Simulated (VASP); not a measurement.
Write the native input for VASP 6.6.1 that does the following.

| Item | Value |
| --- | --- |
| Task | single point |
| Functional | PBE |
| Dispersion | D3(BJ) |
| Potentials or basis | VASP PAW PBE potentials, release 64 (Na_pv, S, Li_sv, Cl) |
| Cutoff | 520 eV |
| k mesh | 1 × 1 × 1, shifted |
| Occupations | fermi-dirac, width 0.062 eV |
| Spin | no spin polarisation |
| Dipole correction | no |
| Further INCAR settings | LREAL = Auto; ALGO = Normal; EDIFF = 1e-07; NBANDS = 76; ISYM = 0 |

The structure of Na2LiSCl lies in POSCAR:

```
Na2LiSCl
1.0
    7.4085490000      0.0137370000      0.1666930000
    0.0137370000      7.2540610000      0.1094660000
    0.1666930000      0.1094660000      7.7222800000
Na S Li Cl
8 4 4 4
Direct
    0.9978651581      0.9525384979      0.7127597399
    0.0501977641      0.6742765358      0.2826385509
    0.7100389780      0.7896733166      1.0222606657
    0.1769298643      0.1301778344      0.3337343354
    0.8607607734      0.3193698254      0.9739968076
    0.5270049028      0.4729764499      0.7663613766
    0.3802150295      1.0307111438      0.8358985934
    0.5797218886      0.8446191985      0.5117038406
    0.2070831484      0.2842955055      0.6519408772
    0.7526568195      0.5040129177      0.2752571907
    0.2730055926      0.8020161349      0.6061585931
    0.6910056435      0.1508992166      0.6967234887
    0.5977054430      0.2364097696      0.4174942963
    0.1643935365      0.5809840777      0.8154658657
    0.9094303170      0.4104852385      0.5452304443
    0.3231954412      0.5343623364      0.4708428178
    0.5016611460      0.9978734102      0.1709671739
    0.8620858648      0.6362461120      0.7429377080
   -0.0097027758      0.9543676515      0.1169415737
    0.2781835417      0.4806603689      0.0620828023
```

These files were run (other wordings do the same):

INCAR

```
SYSTEM = Na2LiSCl
PREC     = Accurate       ! precision mode
ENCUT    = 520            ! plane-wave cutoff, eV
EDIFF    = 1E-7           ! SCF threshold, eV
ISMEAR   = -1             ! smearing method
SIGMA    = 0.062          ! smearing width, eV
LREAL    = Auto         
LASPH    = .TRUE.         ! aspherical terms in the spheres
NELM     = 80             ! most SCF steps
ALGO     = Normal         ! electronic algorithm
ISIF     = 2              ! what is computed and relaxed
LWAVE    = .FALSE.        ! write WAVECAR
LCHARG   = .TRUE.         ! write CHGCAR
GGA      = PE             ! functional
IVDW     = 12             ! dispersion correction
LELF     = .TRUE.         ! ELF
LVHAR    = .TRUE.       
NBANDS   = 76             ! bands
ISYM     = 0
```

KPOINTS

```
Automatic mesh
0
Gamma
  1 1 1
  0.25 0.25 0.25
```

Potentials or basis: VASP PAW PBE potentials, release 64 (Na_pv, S, Li_sv, Cl).

Run with:

```sh
$ cat potpaw_PBE.64/Na_pv/POTCAR potpaw_PBE.64/S/POTCAR potpaw_PBE.64/Li_sv/POTCAR potpaw_PBE.64/Cl/POTCAR > POTCAR
$ mpirun -np 1 vasp_std > vasp.out
```

It gave:

| Quantity | Value |
| --- | --- |
| Largest force | 1.733 eV/Å |
| Dispersion energy per atom | -0.231 eV |

Caveat: the k points lie up to 0.87 Å⁻¹ apart, too coarse for converged energies, forces and pressures; the atoms stand as in a frame of molecular dynamics.

It took 51 s on 1 thread of AMD EPYC 9R45 96-Core Processor (Zen 5), on a shared host, peak memory 0.42 GiB.
